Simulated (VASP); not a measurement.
# WS2 (w_h.pb) in VASP: single point with PBEsol+D4

Aim: the single point of WS2 (w_h.pb) with PBEsol+D4.

All numbers are computed with VASP 6.6.1; they aren't measurements. Logs are shortened: lines on timing, memory, paths and dates and some standing lists are left out, and cuts for length are marked.

**1. The cell of the first run**

The cell holds a slab with vacuum, 3 atoms: a = 3.178 Å, b = 3.178 Å, c = 25.131 Å, α = 90.00°, β = 90.00°, γ = 120.00°.

**2. Single point, PBEsol+D4**

Contents of INCAR:

```
SYSTEM = WS2
PREC = Accurate
ENCUT = 400
EDIFF = 1E-6
ISMEAR = 0
SIGMA = 0.04
LREAL = .FALSE.
LASPH = .TRUE.
NELM = 120
ALGO = Normal
ISIF = 2
LWAVE = .FALSE.
LCHARG = .FALSE.
LDIPOL = .TRUE.
IDIPOL = 3
DIPOL = 0.5 0.5 0.612
GGA = PS
IVDW = 13
NBANDS = 20
GGA_COMPAT = .FALSE.
NELMDL = -8
```

Contents of KPOINTS:

```
Automatic mesh
0
G
  12 12 1
  0 0 0
```

Contents of POSCAR:

```
WS2
1.0
    1.5891555734      2.7524981942      0.0000000000
   -3.1783111468      0.0000000000      0.0000000000
    0.0000000000      0.0000000000     25.1312758847
S W
2 1
Direct
    0.6666666667      0.3333333333      0.5473738508
    0.6666666667      0.3333333333      0.6743854677
    0.3333333333      0.6666666667      0.6134639177
```

Potentials or basis: VASP PAW PBE potentials, release 64 (S, W_sv).

On the command line:

```sh
cat potpaw_PBE.64/S/POTCAR potpaw_PBE.64/W_sv/POTCAR > POTCAR
mpirun -np 1 vasp_std > vasp.out
```

OUTCAR:

```text
SYSTEM = WS2
   PREC = Accurate
   ENCUT = 400
   EDIFF = 1E-6
   ISMEAR = 0
   LREAL = .FALSE.
   LASPH = .TRUE.
   NELM = 120
   ISIF = 2
   GGA = PS
   IVDW = 13
   NELMDL = -8

 ion  position               nearest neighbor table
   1  0.667  0.333  0.547-   3 2.48   3 2.48   3 2.48
   2  0.667  0.333  0.674-   3 2.39   3 2.39   3 2.39
   3  0.333  0.667  0.613-   2 2.39   2 2.39   2 2.39   1 2.48   1 2.48   1 2.48

  LATTYP: Found a hexagonal cell.
 ALAT       =     3.1783111467
 C/A-ratio  =     7.9071163031

  Lattice vectors:

 A1 = (   1.5891555734,   2.7524981942,   0.0000000000)
 A2 = (  -3.1783111468,   0.0000000000,   0.0000000000)
 A3 = (   0.0000000000,   0.0000000000,  25.1312758847)

Analysis of symmetry for initial positions (statically):
=====================================================================
 Subroutine PRICEL returns:
 Original cell was already a primitive cell.

 Routine SETGRP: Setting up the symmetry group for a
 hexagonal supercell.

 Subroutine GETGRP returns: Found  6 space group operations
 (whereof  6 operations were pure point group operations)
 out of a pool of 24 trial point group operations.

The static configuration has the point symmetry C_3v.

Analysis of symmetry for dynamics (positions and initial velocities):
=====================================================================
 Subroutine PRICEL returns:
 Original cell was already a primitive cell.

 Routine SETGRP: Setting up the symmetry group for a
 hexagonal supercell.

 Subroutine GETGRP returns: Found  6 space group operations
 (whereof  6 operations were pure point group operations)
 out of a pool of 24 trial point group operations.

The dynamic configuration has the point symmetry C_3v.

 Subroutine INISYM returns: Found  6 space group operations
 (whereof  6 operations are pure point group operations),
 and found     1 'primitive' translations

----------------------------------------------------------------------------------------

                                     Primitive cell

  volume of cell :     219.8558

  direct lattice vectors                    reciprocal lattice vectors
     1.589155573  2.752498194  0.000000000     0.000000000  0.363306324  0.000000000
    -3.178311147  0.000000000  0.000000000    -0.314632506  0.181653162  0.000000000
     0.000000000  0.000000000 25.131275885     0.000000000  0.000000000  0.039791056

  length of vectors
     3.178311147  3.178311147 25.131275885     0.363306324  0.363306324  0.039791056

  position of ions in fractional coordinates (direct lattice)
     0.666666667  0.333333333  0.547373851
     0.666666667  0.333333333  0.674385468
     0.333333333  0.666666667  0.613463918

  ion indices of the primitive-cell ions
   primitive index   ion index
                 1           1
                 2           2
                 3           3

----------------------------------------------------------------------------------------

 KPOINTS: Automatic mesh

Automatic generation of k-mesh.
 Grid dimensions read from file:
 generate k-points for:   12   12    1

 Generating k-lattice:

  Cartesian coordinates                     Fractional coordinates (reciprocal lattice)
     0.000000000  0.030275527  0.000000000     0.083333333  0.000000000  0.000000000
    -0.026219375  0.015137763  0.000000000    -0.000000000  0.083333333  0.000000000
     0.000000000  0.000000000  0.039791056     0.000000000  0.000000000  1.000000000

  Length of vectors
     0.030275527  0.030275527  0.039791056

  Shift w.r.t. Gamma in fractional coordinates (k-lattice)
     0.000000000  0.000000000  0.000000000

 Subroutine IBZKPT returns following result:
 ===========================================

 Found     19 irreducible k-points:

 Following reciprocal coordinates:
            Coordinates               Weight
  0.000000  0.000000  0.000000      1.000000
  0.083333  0.000000  0.000000      6.000000
  0.166667  0.000000  0.000000      6.000000
  0.250000  0.000000  0.000000      6.000000
  0.333333  0.000000  0.000000      6.000000
  0.416667  0.000000  0.000000      6.000000
[... 11 lines left out ...]
  0.333333  0.250000  0.000000     12.000000
  0.333333  0.333333  0.000000      2.000000
   k-points           NKPTS =     19   k-points in BZ     NKDIM =     19   number of bands    NBANDS=     20
   number of dos      NEDOS =    301   number of ions     NIONS =      3
   total plane-waves  NPLWV =  96768
   dimension x,y,z NGX =    24 NGY =   24 NGZ =  168
   dimension x,y,z NGXF=    48 NGYF=   48 NGZF=  336
   ions per type =               2   1
   NGX,Y,Z   is equivalent  to a cutoff of  12.55, 12.55, 11.11 a.u.
   NGXF,Y,Z  is equivalent  to a cutoff of  25.11, 25.11, 22.23 a.u.
 SYSTEM =  WS2
   PREC   = accura    normal or accurate (medium, high low for compatibility)
   ISTART =      0    job   : 0-new  1-cont  2-samecut
   ICHARG =      2    charge: 1-file 2-atom 10-const
   ISPIN  =      1    spin polarized calculation?
   LNONCOLLINEAR =      F non collinear calculations
   LSORBIT =      F    spin-orbit coupling
   LASPH  =      T    aspherical Exc in radial PAW
   ENCUT  =  400.0 eV  29.40 Ry    5.42 a.u.   5.18  5.18 40.98*2*pi/ulx,y,z
   NELM   =    120;   NELMIN=  2; NELMDL= -8     # of ELM steps
   EDIFF  = 0.1E-05   stopping-criterion for ELM
   LREAL  =      F    real-space projection
   EDIFFG = 0.1E-04   stopping-criterion for IOM
   NSW    =      0    number of steps for IOM
   IBRION =     -1    ionic relax: 0-MD 1-quasi-New 2-CG
   NFREE  =      0    steps in history (QN), initial steepest desc. (CG)
   ISIF   =      2    stress and relaxation
   ISYM   =      2    0-nonsym 1-usesym 2-fastsym
   POTIM  = 0.5000    time-step for ionic-motion
   TEBEG  =    0.0;   TEEND  =   0.0 temperature during run
   PSTRESS=    0.0 pullay stress
   NELECT =      26.0000    total number of electrons
   NUPDOWN=      -1.0000    fix difference up-down
   EMIN   =  10.00;   EMAX   =-10.00  energy-range for DOS
   EFERMI =   0.00;   METHOD = LEGACY
   ISMEAR =     0;   SIGMA  =   0.04  broadening in eV -4-tet -1-fermi 0-gaus
   EFERMI_NEDOS =   21; number of points for ismear=-14 and -15
   IALGO  =     38    algorithm
   IMIX   =      4    mixing-type and parameters
     AMIX     =   0.40;   BMIX     =  1.00
     AMIX_MAG =   1.60;   BMIX_MAG =  1.00
  volume/ion in A,a.u.               =      73.29       494.55
  Fermi-wavevector in a.u.,A,eV,Ry     =   0.803563  1.518514  8.785466  0.645714
  Thomas-Fermi vector in A             =   1.911454
   LORBIT       =      0    0 simple, 1 ext, 2 COOP (PROOUT), +10 PAW based schemes
   GGA     = PS    functional components
   LHFCALC =     F    Hartree Fock is set to
   AEXX    =    0.0000 exact exchange contribution
   IVDW    =    13    specifies the selected vdW correction
   LEPSILON=     F    determine dielectric tensor
   LRPA    =     F    only Hartree local field effects (RPA)
 non-spin polarized calculation
 Gauss-broadening in eV      SIGMA  =   0.04
  energy-cutoff  :      400.00
  volume of cell :      219.86
 maximum number of plane-waves:      4019
 NGX is ok and might be reduce to    24
   NGX = 11   NGY = 11   NGZ = 81

 dipolmoment           0.000000      0.000000     -0.004532 electrons x Angstroem

 number of electron      25.9999997 magnetization

 dipolmoment           0.000000      0.000000      0.002625 electrons x Angstroem

 Free energy of the ion-electron system (eV)
  ---------------------------------------------------
  ext. energy  EPLUGINS =         0.00000000
  ---------------------------------------------------
  free energy    TOTEN  =       -25.14382308 eV

  energy without entropy =      -25.14382308  energy(sigma->0) =      -25.14382308

 E-fermi :  -2.2886     XC(G=0):  -3.1080

 val. band max:       -2.6924144603   @ k =   0.3333   0.3333   0.0000
 cond. band min:      -0.8063190085   @ k =   0.1667   0.1667   0.0000
 fundamental gap:      1.8860954518
 Fermi energy:        -2.2886478818

 k-point     1 :       0.0000    0.0000    0.0000
  band No.  band energies     occupation
      1     -76.6842      2.00000
      2     -40.9197      2.00000
      3     -40.7528      2.00000
      4     -40.7528      2.00000
      5     -17.3429      2.00000
      6     -15.7781      2.00000
[... 12 lines left out ...]
     19       2.7435      0.00000
     20       2.9307      0.00000

 k-point     2 :       0.0833    0.0000    0.0000
  band No.  band energies     occupation
      1     -76.6831      2.00000
      2     -40.9156      2.00000
      3     -40.7757      2.00000
      4     -40.7582      2.00000
      5     -17.2289      2.00000
      6     -15.7320      2.00000
[... 12 lines left out ...]
     19       2.8853      0.00000
     20       3.1959      0.00000

 k-point     3 :       0.1667    0.0000    0.0000
  band No.  band energies     occupation
      1     -76.6800      2.00000
      2     -40.9046      2.00000
      3     -40.8379      2.00000
      4     -40.7727      2.00000
      5     -16.9042      2.00000
      6     -15.6001      2.00000
[... 12 lines left out ...]
     19       3.2892      0.00000
     20       3.7140      0.00000

 k-point     4 :       0.2500    0.0000    0.0000
  band No.  band energies     occupation
      1     -76.6757      2.00000
      2     -40.9222      2.00000
      3     -40.8890      2.00000
      4     -40.7926      2.00000
      5     -16.4225      2.00000
      6     -15.4036      2.00000
[... 314 lines left out ...]
 k-point    18 :       0.3333    0.2500    0.0000
  band No.  band energies     occupation
      1     -76.6657      2.00000
      2     -41.0287      2.00000
      3     -40.9291      2.00000
      4     -40.8531      2.00000
      5     -15.0784      2.00000
      6     -14.7261      2.00000
[... 12 lines left out ...]
     19       5.0050      0.00000
     20       6.4316      0.00000

 k-point    19 :       0.3333    0.3333    0.0000
  band No.  band energies     occupation
      1     -76.6651      2.00000
      2     -41.0015      2.00000
      3     -40.9703      2.00000
      4     -40.8511      2.00000
      5     -15.0048      2.00000
      6     -14.6605      2.00000
[... 12 lines left out ...]
     19       4.3974      0.00000
     20       6.6449      0.00000

------------------------ aborting loop because EDIFF is reached ----------------------------------------

 vacuum level on the upper side and lower side of the slab       (xc-potential included)         0.015        -0.038

  DFT-D4 for vdW energy calculation

  Edisp (eV):   -0.50717

  FORCE on cell =-STRESS in cart. coord.  units (eV):
  Direction    XX          YY          ZZ          XY          YZ          ZX
  --------------------------------------------------------------------------------------
  -------------------------------------------------------------------------------------
  Total      -2.21745    -2.21745    -2.49482     0.00000     0.00000     0.00000
  in kB     -16.15947   -16.15947   -18.18078     0.00000     0.00000     0.00000
  external pressure =      -16.83 kB  Pullay stress =        0.00 kB

 VOLUME and BASIS-vectors are now :
 -----------------------------------------------------------------------------
  energy-cutoff  :      400.00
  volume of cell :      219.86
      direct lattice vectors                 reciprocal lattice vectors
     1.589155573  2.752498194  0.000000000     0.000000000  0.363306324  0.000000000
    -3.178311147  0.000000000  0.000000000    -0.314632506  0.181653162  0.000000000
     0.000000000  0.000000000 25.131275885     0.000000000  0.000000000  0.039791056

 POSITION                                       TOTAL-FORCE (eV/Angst)
 -----------------------------------------------------------------------------------
      0.00000      1.83500     13.75620         0.000000      0.000000      1.707219
      0.00000      1.83500     16.94817         0.000000     -0.000000      0.234628
     -1.58916      0.91750     15.41713        -0.000000      0.000000     -1.941847
 -----------------------------------------------------------------------------------
    total drift:                               -0.000000     -0.000000      0.000471

  FREE ENERGIE OF THE ION-ELECTRON SYSTEM (eV)
  ---------------------------------------------------
  free  energy   TOTEN  =       -25.6509976627 eV

  energy  without entropy=      -25.6509976627  energy(sigma->0) =      -25.65099766

 vacuum level on the upper side and lower side of the slab         3.032         2.977
```

It took 95 s on 1 thread of Intel Xeon 6975P-C, shared host; peak memory 0.32 GiB.

What came out:

* Free energy: -25.6510 eV
* Largest force: 1.942 eV/Å
* Band gap on the k mesh: 1.89 eV, indirect (least direct gap 1.89 eV)
* Dispersion energy per atom: -0.169 eV

Forces in eV/Å, atoms in the order of the input:
```
S    0.000  0.000  1.707
S    0.000  0.000  0.235
W    0.000  0.000 -1.942
```

Caveat: the PAW data sets were made with another functional, which shifts forces and pressure a little; spin-orbit coupling is left out, which moves the levels of the heavy elements.
